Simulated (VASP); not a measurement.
# AlGa (Fm-3m) in VASP: a series of runs

Runs on AlGa. Level: PBE. Tasks: single point, relaxation of cell and atoms.

All numbers are computed with VASP 6.6.1; they aren't measurements. Logs are shortened: lines on timing, memory, paths and dates and some standing lists are left out, and cuts for length are marked.

## 1. The cell of the first run

The structure is cubic, space group Fm-3m (No. 225). Conventional cell: a = 5.390 Å, b = 5.390 Å, c = 5.390 Å, α = 90.00°, β = 90.00°, γ = 90.00°. Al (site symmetry m-3m) has 6 Ga at 2.70 Å within 3.6 Å. Ga (site symmetry m-3m) has 6 Al at 2.70 Å within 3.6 Å.

The cell was generated, and may not be a known phase.

## 2. Single point, PBE

Input file INCAR:

```
PREC = Accurate
ENCUT = 500
EDIFF = 1E-6
ISMEAR = 0
SIGMA = 0.1
LREAL = False
LASPH = True
NELM = 120
ALGO = Normal
ISIF = 2
LWAVE = False
LCHARG = False
GGA = PE
NBANDS = 15
GGA_COMPAT = False
```

Input file KPOINTS:

```
Automatic mesh
0
Gamma
  18 18 18
```

Input file POSCAR:

```
AlGa
1.0
    0.0000000000      2.6952348144      2.6952348144
    2.6952348144      0.0000000000      2.6952348144
    2.6952348144      2.6952348144      0.0000000000
Al Ga
1 1
Direct
    0.0000000000      0.0000000000      0.0000000000
    0.5000000000      0.5000000000      0.5000000000
```

Potentials or basis: VASP PAW PBE potentials, release 64 (Al, Ga_d).

The run is started by

```bash
$ cat potpaw_PBE.64/Al/POTCAR potpaw_PBE.64/Ga_d/POTCAR > POTCAR
$ mpirun -np 1 vasp_std > vasp.out
```

OUTCAR:

```text
PREC = Accurate
   ENCUT = 500
   EDIFF = 1E-6
   ISMEAR = 0
   LREAL = False
   LASPH = True
   NELM = 120
   ISIF = 2
   GGA = PE

 ion  position               nearest neighbor table
   1  0.000  0.000  0.000-   2 2.70   2 2.70   2 2.70   2 2.70   2 2.70   2 2.70
   2  0.500  0.500  0.500-   1 2.70   1 2.70   1 2.70   1 2.70   1 2.70   1 2.70

  LATTYP: Found a face centered cubic cell.
 ALAT       =     5.3904696288

  Lattice vectors:

 A1 = (   0.0000000000,   2.6952348144,   2.6952348144)
 A2 = (   2.6952348144,   0.0000000000,   2.6952348144)
 A3 = (   2.6952348144,   2.6952348144,   0.0000000000)

Analysis of symmetry for initial positions (statically):
=====================================================================
 Subroutine PRICEL returns:
 Original cell was already a primitive cell.

 Routine SETGRP: Setting up the symmetry group for a
 face centered cubic supercell.

 Subroutine GETGRP returns: Found 48 space group operations
 (whereof 48 operations were pure point group operations)
 out of a pool of 48 trial point group operations.

The static configuration has the point symmetry O_h .

Analysis of symmetry for dynamics (positions and initial velocities):
=====================================================================
 Subroutine PRICEL returns:
 Original cell was already a primitive cell.

 Routine SETGRP: Setting up the symmetry group for a
 face centered cubic supercell.

 Subroutine GETGRP returns: Found 48 space group operations
 (whereof 48 operations were pure point group operations)
 out of a pool of 48 trial point group operations.

The dynamic configuration has the point symmetry O_h .

 Subroutine INISYM returns: Found 48 space group operations
 (whereof 48 operations are pure point group operations),
 and found     1 'primitive' translations

----------------------------------------------------------------------------------------

                                     Primitive cell

  volume of cell :      39.1579

  direct lattice vectors                    reciprocal lattice vectors
     0.000000000  2.695234814  2.695234814    -0.185512593  0.185512593  0.185512593
     2.695234814  0.000000000  2.695234814     0.185512593 -0.185512593  0.185512593
     2.695234814  2.695234814  0.000000000     0.185512593  0.185512593 -0.185512593

  length of vectors
     3.811637628  3.811637628  3.811637628     0.321317237  0.321317237  0.321317237

  position of ions in fractional coordinates (direct lattice)
     0.000000000  0.000000000  0.000000000
     0.500000000  0.500000000  0.500000000

  ion indices of the primitive-cell ions
   primitive index   ion index
                 1           1
                 2           2

----------------------------------------------------------------------------------------

 KPOINTS: Automatic mesh

Automatic generation of k-mesh.
 Grid dimensions read from file:
 generate k-points for:   18   18   18

 Generating k-lattice:

  Cartesian coordinates                     Fractional coordinates (reciprocal lattice)
    -0.010306255  0.010306255  0.010306255     0.055555556  0.000000000  0.000000000
     0.010306255 -0.010306255  0.010306255     0.000000000  0.055555556  0.000000000
     0.010306255  0.010306255 -0.010306255     0.000000000  0.000000000  0.055555556

  Length of vectors
     0.017850958  0.017850958  0.017850958

  Shift w.r.t. Gamma in fractional coordinates (k-lattice)
     0.000000000  0.000000000  0.000000000

 Subroutine IBZKPT returns following result:
 ===========================================

 Found    195 irreducible k-points:

 Following reciprocal coordinates:
            Coordinates               Weight
  0.000000  0.000000  0.000000      1.000000
  0.055556  0.000000  0.000000      8.000000
  0.111111  0.000000  0.000000      8.000000
  0.166667  0.000000  0.000000      8.000000
  0.222222  0.000000  0.000000      8.000000
  0.277778  0.000000  0.000000      8.000000
[... 16 lines left out ...]
 -0.277778  0.055556  0.000000     24.000000
 -0.222222  0.055556  0.000000     24.000000
 [... further k-points ...]
   k-points           NKPTS =    195   k-points in BZ     NKDIM =    195   number of bands    NBANDS=     15
   number of dos      NEDOS =    301   number of ions     NIONS =      2
   total plane-waves  NPLWV =  21952
   dimension x,y,z NGX =    28 NGY =   28 NGZ =   28
   dimension x,y,z NGXF=    56 NGYF=   56 NGZF=   56
   ions per type =               1   1
   NGX,Y,Z   is equivalent  to a cutoff of  12.21, 12.21, 12.21 a.u.
   NGXF,Y,Z  is equivalent  to a cutoff of  24.42, 24.42, 24.42 a.u.
 SYSTEM =  unknown system
   PREC   = accura    normal or accurate (medium, high low for compatibility)
   ISTART =      0    job   : 0-new  1-cont  2-samecut
   ICHARG =      2    charge: 1-file 2-atom 10-const
   ISPIN  =      1    spin polarized calculation?
   LNONCOLLINEAR =      F non collinear calculations
   LSORBIT =      F    spin-orbit coupling
   LASPH  =      T    aspherical Exc in radial PAW
   ENCUT  =  500.0 eV  36.75 Ry    6.06 a.u.   6.95  6.95  6.95*2*pi/ulx,y,z
   NELM   =    120;   NELMIN=  2; NELMDL= -5     # of ELM steps
   EDIFF  = 0.1E-05   stopping-criterion for ELM
   LREAL  =      F    real-space projection
[... 7 lines left out ...]
   TEBEG  =    0.0;   TEEND  =   0.0 temperature during run
   PSTRESS=    0.0 pullay stress
   NELECT =      16.0000    total number of electrons
   NUPDOWN=      -1.0000    fix difference up-down
   EMIN   =  10.00;   EMAX   =-10.00  energy-range for DOS
   EFERMI =   0.00;   METHOD = LEGACY
   ISMEAR =     0;   SIGMA  =   0.10  broadening in eV -4-tet -1-fermi 0-gaus
   EFERMI_NEDOS =   21; number of points for ismear=-14 and -15
   IALGO  =     38    algorithm
   IMIX   =      4    mixing-type and parameters
     AMIX     =   0.40;   BMIX     =  1.00
     AMIX_MAG =   1.60;   BMIX_MAG =  1.00
  volume/ion in A,a.u.               =      19.58       132.13
  Fermi-wavevector in a.u.,A,eV,Ry     =   1.214810  2.295657 20.078966  1.475762
  Thomas-Fermi vector in A             =   2.350217
   LORBIT       =      0    0 simple, 1 ext, 2 COOP (PROOUT), +10 PAW based schemes
   GGA     = PE    functional components
   LHFCALC =     F    Hartree Fock is set to
   AEXX    =    0.0000 exact exchange contribution
   IVDW    =     0    specifies the selected vdW correction
   LEPSILON=     F    determine dielectric tensor
   LRPA    =     F    only Hartree local field effects (RPA)
 non-spin polarized calculation
 Gauss-broadening in eV      SIGMA  =   0.10
  energy-cutoff  :      500.00
  volume of cell :       39.16
 maximum number of plane-waves:      1018
   NGX = 13   NGY = 13   NGZ = 13

 number of electron      15.9999999 magnetization

 Free energy of the ion-electron system (eV)
  ---------------------------------------------------
  ext. energy  EPLUGINS =         0.00000000
  ---------------------------------------------------
  free energy    TOTEN  =        -6.27197933 eV

  energy without entropy =       -6.26573688  energy(sigma->0) =       -6.26885810

 E-fermi :   5.4500     XC(G=0): -10.1393

 val. band max:        5.4497739652   @ k =   0.2222   0.1111   0.0556
 cond. band min:       5.4535946595   @ k =  -0.2222   0.3333   0.1111
 fundamental gap:      0.0038206944
 Fermi energy:         5.4500071962

 k-point     1 :       0.0000    0.0000    0.0000
  band No.  band energies     occupation
      1      -9.2764      2.00000
      2      -9.2764      2.00000
      3      -9.2452      2.00000
      4      -9.2452      2.00000
      5      -9.2452      2.00000
      6      -4.8165      2.00000
      7       8.2427      0.00000
      8       8.2427      0.00000
      9       8.2427      0.00000
     10      11.0275      0.00000
     11      12.2598      0.00000
     12      12.2598      0.00000
     13      12.2598      0.00000
     14      14.6632      0.00000
     15      14.6632      0.00000

 k-point     2 :       0.0556    0.0000    0.0000
  band No.  band energies     occupation
      1      -9.2766      2.00000
      2      -9.2766      2.00000
      3      -9.2452      2.00000
      4      -9.2445      2.00000
      5      -9.2445      2.00000
      6      -4.7695      2.00000
      7       7.7267      0.00000
      8       8.2109      0.00000
      9       8.2109      0.00000
     10      11.2635      0.00000
     11      12.3493      0.00000
     12      12.3797      0.00000
     13      12.3797      0.00000
     14      13.8973      0.00000
     15      13.8973      0.00000

 k-point     3 :       0.1111    0.0000    0.0000
  band No.  band energies     occupation
      1      -9.2773      2.00000
      2      -9.2773      2.00000
      3      -9.2452      2.00000
      4      -9.2422      2.00000
      5      -9.2422      2.00000
      6      -4.6286      2.00000
      7       6.6558      0.00000
      8       8.1306      0.00000
      9       8.1306      0.00000
     10      11.3115      0.00000
     11      12.7232      0.00000
     12      12.7232      0.00000
     13      12.8969      0.00000
     14      12.9675      0.00000
     15      12.9675      0.00000
[... 343 lines left out ...]
 k-point    23 :      -0.2778    0.0556    0.0000
  band No.  band energies     occupation
      1      -9.2849      2.00000
      2      -9.2830      2.00000
      3      -9.2460      2.00000
      4      -9.2273      2.00000
      5      -9.2246      2.00000
      6      -3.4424      2.00000
      7       2.7102      2.00000
      8       7.0458      0.00000
      9       8.4764      0.00000
     10       9.8507      0.00000
     11      10.6379      0.00000
     12      11.0763      0.00000
     13      12.9434      0.00000
     14      14.5303      0.00000
     15      15.0263      0.00000

 k-point    24 :      -0.2222    0.0556    0.0000
  band No.  band energies     occupation
      1      -9.2828      2.00000
      2      -9.2804      2.00000
      3      -9.2457      2.00000
      4      -9.2327      2.00000
      5      -9.2298      2.00000
      6      -3.8938      2.00000
      7       3.8588      2.00000
      8       7.1062      0.00000
      9       8.4899      0.00000
     10      10.4494      0.00000
     11      11.1554      0.00000
     12      11.3001      0.00000
     13      13.4070      0.00000
     14      13.7267      0.00000
     15      14.1579      0.00000

 [... further k-points ...]

------------------------ aborting loop because EDIFF is reached ----------------------------------------

  FORCE on cell =-STRESS in cart. coord.  units (eV):
  Direction    XX          YY          ZZ          XY          YZ          ZX
  --------------------------------------------------------------------------------------
  -------------------------------------------------------------------------------------
  Total       -0.0048032     -0.0048032     -0.0048032     -0.0000000     -0.0000000      0.0000000
  in kB       -0.1965253     -0.1965253     -0.1965253     -0.0000000     -0.0000000      0.0000000
  external PRESSURE =      -0.1965253 kB  Pullay stress =       0.0000000 kB

 VOLUME and BASIS-vectors are now :
 -----------------------------------------------------------------------------
  energy-cutoff  :      500.00
  volume of cell :       39.16
      direct lattice vectors                 reciprocal lattice vectors
     0.000000000  2.695234814  2.695234814    -0.185512593  0.185512593  0.185512593
     2.695234814  0.000000000  2.695234814     0.185512593 -0.185512593  0.185512593
     2.695234814  2.695234814  0.000000000     0.185512593  0.185512593 -0.185512593

 POSITION                                       TOTAL-FORCE (eV/Angst)
 -----------------------------------------------------------------------------------
      0.00000      0.00000      0.00000         0.000000     -0.000000      0.000000
      2.69523      2.69523      2.69523        -0.000000      0.000000     -0.000000
 -----------------------------------------------------------------------------------
    total drift:                                0.000000      0.000000      0.000000

  FREE ENERGIE OF THE ION-ELECTRON SYSTEM (eV)
  ---------------------------------------------------
  free  energy   TOTEN  =        -6.2719793288 eV

  energy  without entropy=       -6.2657368779  energy(sigma->0) =       -6.26885810
```

Wall time 96 s (1 thread of Intel Xeon 8481C, shared host); peak memory 0.23 GiB.

Results:

```yaml
Free_energy: -6.2720 eV
Pressure: 0.0 GPa
Band_gap_on_the_k_mesh: zero (bands 8 and 9 overlap by 5.52 eV)
```

## 3. Relaxation of cell and atoms, PBE

This run uses another cell than the first one, of 16.28 Å³/atom.

Input file INCAR:

```
  ALGO = Normal
  EDIFF = 1E-7
  EDIFFG = -0.04
  ENCUT = 500
  GGA = PE
  GGA_COMPAT = F
  IBRION = 2
  ISIF = 3
  ISMEAR = 0
  LASPH = T
  LCHARG = F
  LREAL = F
  LWAVE = F
  NELM = 120
  NELMIN = 4
  NSW = 90
  PREC = Accurate
  SIGMA = 0.1
```

Input file KPOINTS:

```
k-points
0
Gamma
  6 6 6
```

Input file POSCAR:

```
AlGa
1.0
    0.0000000000      2.5345325900      2.5345325900
    2.5345325900      0.0000000000      2.5345325900
    2.5345325900      2.5345325900      0.0000000000
Al Ga
1 1
Direct
    0.0000000000      0.0000000000      0.0000000000
    0.5000000000      0.5000000000      0.5000000000
```

Potentials or basis: VASP PAW PBE potentials, release 64 (Al, Ga_d).

The run is started by

```bash
$ cat potpaw_PBE.64/Al/POTCAR potpaw_PBE.64/Ga_d/POTCAR > POTCAR
$ mpirun -np 1 vasp_std > vasp.out
```

Run time: 21 s. Hardware: 1 thread of Intel Xeon (Emerald Rapids), shared host; peak memory 0.16 GiB.

It converged, with:

| Quantity | Value |
| --- | --- |
| Free energy | -6.2310 eV |
| Relaxed volume | 19.44 Å³/atom |
| Relaxed cell | a = 3.803 Å, b = 3.803 Å, c = 3.803 Å, α = 60.00°, β = 60.00°, γ = 60.00° |
| Space group after relaxing (to 0.1 Å) | Fm-3m (No. 225) |
| Energy gained by relaxing | 127.2 meV/atom |
| Ionic steps | 3 |
| Pressure after relaxing | 0.1 GPa |
| Band gap on the k mesh | zero (bands 8 and 9 overlap by 4.95 eV) |

Step by step:
```
step  energy change (eV)  largest force (eV/Å)  pressure (GPa)  volume (Å³)
   1              0.0000                0.0000           15.03        32.56
   2             -0.2463                0.0000           -1.74        40.31
   3             -0.2543                0.0000            0.06        38.88
```

Final structure:
```xyz
2
Lattice="0.0000 2.6890 2.6890 2.6890 0.0000 2.6890 2.6890 2.6890 0.0000" Properties=species:S:1:pos:R:3 pbc="T T T"
Al    0.0000    0.0000    0.0000
Ga    2.6890    2.6890    2.6890
```

Levels at points of the mesh, in eV from the Fermi level:
```
           k point  band 5  band 6  band 7  band 8  band 9  band 10  band 11  band 12
(0.00, 0.00, 0.00)  -14.66  -10.25    2.87    2.87    2.87     5.73     6.88     6.88
(0.50, 0.00, 0.00)  -14.62   -6.82   -5.99    2.72    2.72     3.77     3.77     5.51
(0.50, 0.50, 0.00)  -14.61   -5.91   -4.19   -0.59   -0.59    -0.52     3.18    12.93
```

Caveat: the volume moved by over 15 % at a fixed basis, so the end points are rough.

## 4. Single point, PBE

This run uses another cell than the first one, of 19.42 Å³/atom.

Input file INCAR:

```
PREC     = Accurate       # precision mode
ENCUT    = 500            # plane-wave cutoff, eV
EDIFF    = 1E-6           # SCF threshold, eV
ISMEAR   = 0              # smearing method
SIGMA    = 0.1            # smearing width, eV
LREAL    = F              # projectors in reciprocal space
LASPH    = T              # aspherical terms in the spheres
NELM     = 120            # most SCF steps
ALGO     = Normal         # electronic algorithm
ISIF     = 2              # what is computed and relaxed
LWAVE    = F              # write WAVECAR
LCHARG   = F              # write CHGCAR
GGA      = PE             # functional
NBANDS   = 15             # bands
GGA_COMPAT= F
```

Input file KPOINTS:

```
regular mesh
0
Gamma
  6 6 6
```

Input file POSCAR:

```
AlGa
1.0
    0.0000000000      2.6877613367      2.6877613367
    2.6877613367      0.0000000000      2.6877613367
    2.6877613367      2.6877613367      0.0000000000
Al Ga
1 1
Direct
    0.0000000000      0.0000000000      0.0000000000
    0.5000000000      0.5000000000      0.5000000000
```

The run is started by

```bash
$ cat potpaw_PBE.64/Al/POTCAR potpaw_PBE.64/Ga_d/POTCAR > POTCAR
$ mpirun -np 1 vasp_std > vasp.out
```

Run time: 7.5 s. Hardware: 1 thread of Intel Xeon 8481C, shared host; peak memory 0.15 GiB.

The run converged. Its results:

```
Free energy            : -6.2333 eV
Pressure               : 0.2 GPa
Band gap on the k mesh : zero (bands 8 and 9 overlap by 4.96 eV)
```

Levels at points of the mesh, in eV from the Fermi level:
```tsv
k point	band 5	band 6	band 7	band 8	band 9	band 10	band 11	band 12
(0.00, 0.00, 0.00)	-14.66	-10.26	2.87	2.87	2.87	5.74	6.88	6.88
(0.50, 0.00, 0.00)	-14.62	-6.82	-5.99	2.72	2.72	3.77	3.77	5.51
(0.50, 0.50, 0.00)	-14.61	-5.91	-4.20	-0.60	-0.60	-0.52	3.18	12.94
```

(Part 1 of 2 ends here.)

The gap in the log of VASP goes by the Fermi energy; the results here count the filled bands.